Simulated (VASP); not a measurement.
# Pb (P6/mmm) in VASP: a series of runs

Pb is run at these levels: PBE+D3(BJ); tasks: relaxation of cell and atoms, single point.

Everything below comes from runs of VASP 6.6.1. Logs are shortened: lines on timing, memory, paths and dates and some standing lists are left out, and cuts for length are marked.

### Step 1. The cell of the first run

Symmetry: P6/mmm, No. 191, hexagonal system. Conventional cell: a = 3.756 Å, b = 3.756 Å, c = 5.436 Å, α = 90.00°, β = 90.00°, γ = 120.00°. Pb (site symmetry -6m2) has 3 Pb at 2.17 Å within 2.9 Å.

This isn't the form of Pb at room conditions, which is fcc.

### Step 2. Relaxation of cell and atoms, PBE+D3(BJ)

The input, INCAR:

```
SYSTEM = Pb
PREC = Accurate
ENCUT = 600
EDIFF = 1E-7
ISMEAR = 0
SIGMA = 0.1
LREAL = .FALSE.
LASPH = .TRUE.
NELM = 80
ALGO = Normal
ISIF = 3
LWAVE = .FALSE.
LCHARG = .FALSE.
GGA = PE
IVDW = 12
IBRION = 2
NSW = 80
EDIFFG = -0.05
```

The input, KPOINTS:

```
regular mesh
0
G
  6 6 4
  0 0 0
```

The input, POSCAR:

```
Pb
1.0
    3.7558702060      0.0000000000      0.0000000000
   -1.8779351030      3.2526790117      0.0000000000
    0.0000000000      0.0000000000      5.4361924759
Pb
2
Direct
    0.3333333333      0.6666666667      0.0000000000
    0.6666666667      0.3333333333      0.0000000000
```

Potentials or basis: VASP PAW PBE potentials, release 64 (Pb_d).

Started as:

```
$ cat potpaw_PBE.64/Pb_d/POTCAR > POTCAR
$ mpirun -np 1 vasp_std > vasp.out
```

OUTCAR:

```text
SYSTEM = Pb
   PREC = Accurate
   ENCUT = 600
   EDIFF = 1E-7
   ISMEAR = 0
   LREAL = .FALSE.
   LASPH = .TRUE.
   NELM = 80
   ISIF = 3
   GGA = PE
   IVDW = 12
   IBRION = 2
   NSW = 80
   EDIFFG = -0.05
 IVDW          = 12

 ion  position               nearest neighbor table
   1  0.333  0.667  0.000-   2 2.17   2 2.17   2 2.17
   2  0.667  0.333  0.000-   1 2.17   1 2.17   1 2.17

  LATTYP: Found a hexagonal cell.
 ALAT       =     3.7558702060
 C/A-ratio  =     1.4473856065

  Lattice vectors:

 A1 = (   3.7558702060,   0.0000000000,   0.0000000000)
 A2 = (  -1.8779351030,   3.2526790117,   0.0000000000)
 A3 = (   0.0000000000,   0.0000000000,   5.4361924759)

Analysis of symmetry for initial positions (statically):
=====================================================================
 Subroutine PRICEL returns:
 Original cell was already a primitive cell.

 Routine SETGRP: Setting up the symmetry group for a
 hexagonal supercell.

 Subroutine GETGRP returns: Found 24 space group operations
 (whereof 24 operations were pure point group operations)
 out of a pool of 24 trial point group operations.

The static configuration has the point symmetry D_6h.

Analysis of symmetry for dynamics (positions and initial velocities):
=====================================================================
 Subroutine PRICEL returns:
 Original cell was already a primitive cell.

 Routine SETGRP: Setting up the symmetry group for a
 hexagonal supercell.

 Subroutine GETGRP returns: Found 24 space group operations
 (whereof 24 operations were pure point group operations)
 out of a pool of 24 trial point group operations.

The dynamic configuration has the point symmetry D_6h.

 Subroutine INISYM returns: Found 24 space group operations
 (whereof 24 operations are pure point group operations),
 and found     1 'primitive' translations

----------------------------------------------------------------------------------------

                                     Primitive cell

  volume of cell :      66.4120

  direct lattice vectors                    reciprocal lattice vectors
     3.755870206  0.000000000  0.000000000     0.266249882  0.153719441  0.000000000
    -1.877935103  3.252679012  0.000000000     0.000000000  0.307438882  0.000000000
     0.000000000  0.000000000  5.436192476     0.000000000  0.000000000  0.183952280

  length of vectors
     3.755870206  3.755870206  5.436192476     0.307438882  0.307438882  0.183952280

  position of ions in fractional coordinates (direct lattice)
     0.333333333  0.666666667  0.000000000
     0.666666667  0.333333333  0.000000000

  ion indices of the primitive-cell ions
   primitive index   ion index
                 1           1
                 2           2

----------------------------------------------------------------------------------------

 KPOINTS: regular mesh

Automatic generation of k-mesh.
 Grid dimensions read from file:
 generate k-points for:    6    6    4

 Generating k-lattice:

  Cartesian coordinates                     Fractional coordinates (reciprocal lattice)
     0.044374980  0.025619907  0.000000000     0.166666667  0.000000000  0.000000000
     0.000000000  0.051239814  0.000000000     0.000000000  0.166666667  0.000000000
     0.000000000  0.000000000  0.045988070     0.000000000  0.000000000  0.250000000

  Length of vectors
     0.051239814  0.051239814  0.045988070

  Shift w.r.t. Gamma in fractional coordinates (k-lattice)
     0.000000000  0.000000000  0.000000000

 Subroutine IBZKPT returns following result:
 ===========================================

 Found     21 irreducible k-points:

 Following reciprocal coordinates:
            Coordinates               Weight
  0.000000  0.000000  0.000000      1.000000
  0.166667 -0.000000  0.000000      6.000000
  0.333333 -0.000000  0.000000      6.000000
  0.500000 -0.000000  0.000000      3.000000
  0.166667  0.166667  0.000000      6.000000
  0.333333  0.166667  0.000000     12.000000
[... 13 lines left out ...]
  0.333333  0.166667  0.500000     12.000000
  0.333333  0.333333  0.500000      2.000000
   k-points           NKPTS =     21   k-points in BZ     NKDIM =     21   number of bands    NBANDS=     18
   number of dos      NEDOS =    301   number of ions     NIONS =      2
   total plane-waves  NPLWV =  43200
   dimension x,y,z NGX =    30 NGY =   30 NGZ =   48
   dimension x,y,z NGXF=    60 NGYF=   60 NGZF=   96
   ions per type =               2
   NGX,Y,Z   is equivalent  to a cutoff of  13.28, 13.28, 14.68 a.u.
   NGXF,Y,Z  is equivalent  to a cutoff of  26.56, 26.56, 29.36 a.u.
 SYSTEM =  Pb
   PREC   = accura    normal or accurate (medium, high low for compatibility)
   ISTART =      0    job   : 0-new  1-cont  2-samecut
   ICHARG =      2    charge: 1-file 2-atom 10-const
   ISPIN  =      1    spin polarized calculation?
   LNONCOLLINEAR =      F non collinear calculations
   LSORBIT =      F    spin-orbit coupling
   LASPH  =      T    aspherical Exc in radial PAW
   ENCUT  =  600.0 eV  44.10 Ry    6.64 a.u.   7.50  7.50 10.86*2*pi/ulx,y,z
   NELM   =     80;   NELMIN=  2; NELMDL= -5     # of ELM steps
   EDIFF  = 0.1E-06   stopping-criterion for ELM
   LREAL  =      F    real-space projection
   EDIFFG = -.5E-01   stopping-criterion for IOM
   NSW    =     80    number of steps for IOM
   IBRION =      2    ionic relax: 0-MD 1-quasi-New 2-CG
   NFREE  =      1    steps in history (QN), initial steepest desc. (CG)
   ISIF   =      3    stress and relaxation
   ISYM   =      2    0-nonsym 1-usesym 2-fastsym
   POTIM  = 0.5000    time-step for ionic-motion
   TEBEG  =    0.0;   TEEND  =   0.0 temperature during run
   PSTRESS=    0.0 pullay stress
   NELECT =      28.0000    total number of electrons
   NUPDOWN=      -1.0000    fix difference up-down
   EMIN   =  10.00;   EMAX   =-10.00  energy-range for DOS
   EFERMI =   0.00;   METHOD = LEGACY
   ISMEAR =     0;   SIGMA  =   0.10  broadening in eV -4-tet -1-fermi 0-gaus
   EFERMI_NEDOS =   21; number of points for ismear=-14 and -15
   IALGO  =     38    algorithm
   IMIX   =      4    mixing-type and parameters
     AMIX     =   0.40;   BMIX     =  1.00
     AMIX_MAG =   1.60;   BMIX_MAG =  1.00
  volume/ion in A,a.u.               =      33.21       224.09
  Fermi-wavevector in a.u.,A,eV,Ry     =   1.227567  2.319766 20.502911  1.506921
  Thomas-Fermi vector in A             =   2.362526
   LORBIT       =      0    0 simple, 1 ext, 2 COOP (PROOUT), +10 PAW based schemes
   GGA     = PE    functional components
   LHFCALC =     F    Hartree Fock is set to
   AEXX    =    0.0000 exact exchange contribution
   IVDW    =    12    specifies the selected vdW correction
   LEPSILON=     F    determine dielectric tensor
   LRPA    =     F    only Hartree local field effects (RPA)
 conjugate gradient relaxation of ions
 non-spin polarized calculation
 Gauss-broadening in eV      SIGMA  =   0.10
  energy-cutoff  :      600.00
  volume of cell :       66.41
 maximum number of plane-waves:      2242
 NGX is ok and might be reduce to    30
   NGX = 15   NGY = 15   NGZ = 21

--------------------------------------- Ionic step        1  -------------------------------------------

 number of electron      28.0000008 magnetization

 Free energy of the ion-electron system (eV)
  ---------------------------------------------------
  ext. energy  EPLUGINS =         0.00000000
  ---------------------------------------------------
  free energy    TOTEN  =         6.95663821 eV

  energy without entropy =        6.95730039  energy(sigma->0) =        6.95696930

------------------------ aborting loop because EDIFF is reached ----------------------------------------

 Edisp (eV)   -0.71389

 E8    (eV) :    -0.3574

  FORCE on cell =-STRESS in cart. coord.  units (eV):
  Direction    XX          YY          ZZ          XY          YZ          ZX
  --------------------------------------------------------------------------------------
  -------------------------------------------------------------------------------------
  Total      60.39188    60.39188    -0.83877     0.00000    -0.00000     0.00000
  in kB    1456.94287  1456.94287   -20.23520     0.00000    -0.00000     0.00000
  external pressure =      964.55 kB  Pullay stress =        0.00 kB
[... 97 lines left out ...]
  FREE ENERGIE OF THE ION-ELECTRON SYSTEM (eV)
  ---------------------------------------------------
  free  energy   TOTEN  =        -5.1365533350 eV

  energy  without entropy=       -5.1363150915  energy(sigma->0) =       -5.13643421

 E-fermi :  -0.9893     XC(G=0):  -4.8335

 val. band max:       -0.9917776415   @ k =   0.3333  -0.0000   0.2500
 cond. band min:      -0.9873149854   @ k =   0.3333  -0.0000   0.5000
 fundamental gap:      0.0044626561
 Fermi energy:        -0.9892956822

 k-point     1 :       0.0000    0.0000    0.0000
  band No.  band energies     occupation
      1     -18.4029      2.00000
      2     -18.3571      2.00000
      3     -18.3571      2.00000
      4     -18.3464      2.00000
      5     -18.3464      2.00000
      6     -18.3418      2.00000
[... 10 lines left out ...]
     17       0.7279      0.00000
     18       1.8069      0.00000
[... 403 lines left out ...]
      2     -18.3652      2.00000
      3     -18.3533      2.00000
      4     -18.3512      2.00000
      5     -18.3512      2.00000
      6     -18.3491      2.00000
[... 10 lines left out ...]
     17      -0.1623      0.00000
     18       2.7475      0.00000

 E-fermi :   5.6872     XC(G=0):  -8.9766

 val. band max:        5.3541086971   @ k =   0.3333  -0.0000   0.5000
 cond. band min:       5.7998936054   @ k =   0.1667  -0.0000   0.5000
 fundamental gap:      0.4457849083
 Fermi energy:         5.6872300007

 k-point     1 :       0.0000    0.0000    0.0000
  band No.  band energies     occupation
      1     -12.3388      2.00000
      2     -12.1223      2.00000
      3     -11.7241      2.00000
      4     -11.7241      2.00000
      5     -11.5121      2.00000
      6     -11.5121      2.00000
[... 10 lines left out ...]
     17       9.0980      0.00000
     18      12.4784      0.00000
[... 403 lines left out ...]
      2     -11.8666      2.00000
      3     -11.8177      2.00000
      4     -11.8177      2.00000
      5     -11.6619      2.00000
      6     -11.6607      2.00000
[... 10 lines left out ...]
     17       9.5515      0.00000
     18       9.5515      0.00000

[... ionic steps 4 to 25 ...]

--------------------------------------- Ionic step       26  -------------------------------------------

 number of electron      28.0000014 magnetization

------------------------ aborting loop because EDIFF is reached ----------------------------------------

 Edisp (eV)   -0.60934

 E8    (eV) :    -0.3074
[... 69 lines left out ...]
  energy  without entropy=       -7.2027153024  energy(sigma->0) =       -7.20624352

--------------------------------------- Ionic step       28  -------------------------------------------

 number of electron      28.0000013 magnetization

 Free energy of the ion-electron system (eV)
  ---------------------------------------------------
  ext. energy  EPLUGINS =         0.00000000
  ---------------------------------------------------
  free energy    TOTEN  =        -6.60284198 eV

  energy without entropy =       -6.59693470  energy(sigma->0) =       -6.59988834

 E-fermi :   4.6989     XC(G=0):  -8.5267

 val. band max:        4.6351557717   @ k =   0.3333  -0.0000   0.5000
 cond. band min:       4.7917699338   @ k =   0.3333   0.1667   0.2500
 fundamental gap:      0.1566141621
 Fermi energy:         4.6988574901

 k-point     1 :       0.0000    0.0000    0.0000
  band No.  band energies     occupation
      1     -13.0900      2.00000
      2     -12.9392      2.00000
      3     -12.5193      2.00000
      4     -12.5193      2.00000
      5     -12.3513      2.00000
      6     -12.3513      2.00000
[... 10 lines left out ...]
     17       8.1717      0.00000
     18      11.6660      0.00000
[... 451 lines left out ...]
  FREE ENERGIE OF THE ION-ELECTRON SYSTEM (eV)
  ---------------------------------------------------
  free  energy   TOTEN  =        -7.2101138725 eV

  energy  without entropy=       -7.2042065896  energy(sigma->0) =       -7.20716023

 reached required accuracy - stopping structural energy minimisation
```

Run time: 20 min. Hardware: 1 thread of AMD EPYC 7R13, shared host; peak memory 0.2 GiB.

What came out:

```
Free energy                           : -7.2101 eV
Relaxed volume                        : 39.84 Å³/atom
Relaxed cell                          : a = 5.531 Å, b = 5.531 Å, c = 3.007 Å, α = 90.00°, β = 90.00°, γ = 120.00°
Space group after relaxing (to 0.1 Å) : P6/mmm (No. 191)
Pressure after relaxing               : -0.1 GPa
Band gap on the k mesh                : zero (bands 14 and 15 overlap by 2.24 eV)
Dispersion energy per atom            : -0.304 eV
```

Final structure:
```cif
data_structure
_symmetry_space_group_name_H-M 'P 1'
_symmetry_Int_Tables_number 1
_cell_length_a 5.5315
_cell_length_b 5.5315
_cell_length_c 3.0072
_cell_angle_alpha 90.000
_cell_angle_beta 90.000
_cell_angle_gamma 120.000
_cell_volume 79.68
loop_
_atom_site_label
_atom_site_type_symbol
_atom_site_fract_x
_atom_site_fract_y
_atom_site_fract_z
_atom_site_occupancy
Pb1 Pb 0.33333 0.66667 0.00000 1
Pb2 Pb 0.66667 0.33333 0.00000 1
```

Caveat: the volume moved by over 15 % at a fixed basis, so the end points are rough; spin-orbit coupling is left out, which moves the levels of the heavy elements.

### Step 3. Single point, PBE+D3(BJ)

This run uses another cell than the first one, of 39.87 Å³/atom.

The input, INCAR:

```
SYSTEM = Pb
ALGO = Normal ; EDIFF = 1E-7
ENCUT = 520 ; GGA = PE
ISIF = 2 ; ISMEAR = 0
IVDW = 12 ; LASPH = .TRUE.
LCHARG = .TRUE. ; LELF = .TRUE.
LREAL = .FALSE. ; LVHAR = .TRUE.
LWAVE = .FALSE. ; NBANDS = 21
NELM = 80 ; PREC = Accurate
SIGMA = 0.1
```

The input, KPOINTS:

```
k-points
0
G
  12 12 14
  0 0 0
```

The input, POSCAR:

```
Pb
1.0
    5.3737703339      0.0000000000      0.0000000000
   -2.6868851670      4.6538216232      0.0000000000
    0.0000000000      0.0000000000      3.1884848662
Pb
2
Direct
    0.3333333333      0.6666666667      0.0000000000
    0.6666666667      0.3333333333      0.0000000000
```

Potentials or basis: VASP PAW PBE potentials, release 64 (Pb_d).

Started as:

```
$ cat potpaw_PBE.64/Pb_d/POTCAR > POTCAR
$ mpirun -np 1 vasp_std > vasp.out
```

It took 5.5 min on 1 thread of AMD EPYC 7R13, shared host; peak memory 0.31 GiB.

It converged, with:

- Free energy: -7.1338 eV
- Pressure: 0.0 GPa
- Band gap on the k mesh: zero (bands 14 and 15 overlap by 3.15 eV)
- Dispersion energy per atom: -0.306 eV

Levels at points of the mesh, in eV from the Fermi level:
| k point | band 12 | band 13 | band 14 | band 15 | band 16 | band 17 |
| --- | --- | --- | --- | --- | --- | --- |
| (0.00, 0.00, 0.00) | -6.57 | -1.66 | -1.66 | 1.73 | 1.73 | 4.02 |
| (0.50, 0.00, 0.00) | -8.69 | -2.53 | -1.17 | 3.64 | 4.66 | 5.84 |
| (0.00, 0.00, 0.50) | -4.03 | -3.62 | 0.14 | 0.56 | 0.56 | 4.35 |
| (0.50, 0.00, 0.50) | -6.23 | -2.63 | -1.53 | -0.30 | 1.40 | 4.82 |

Caveat: spin-orbit coupling is left out, which moves the levels of the heavy elements.
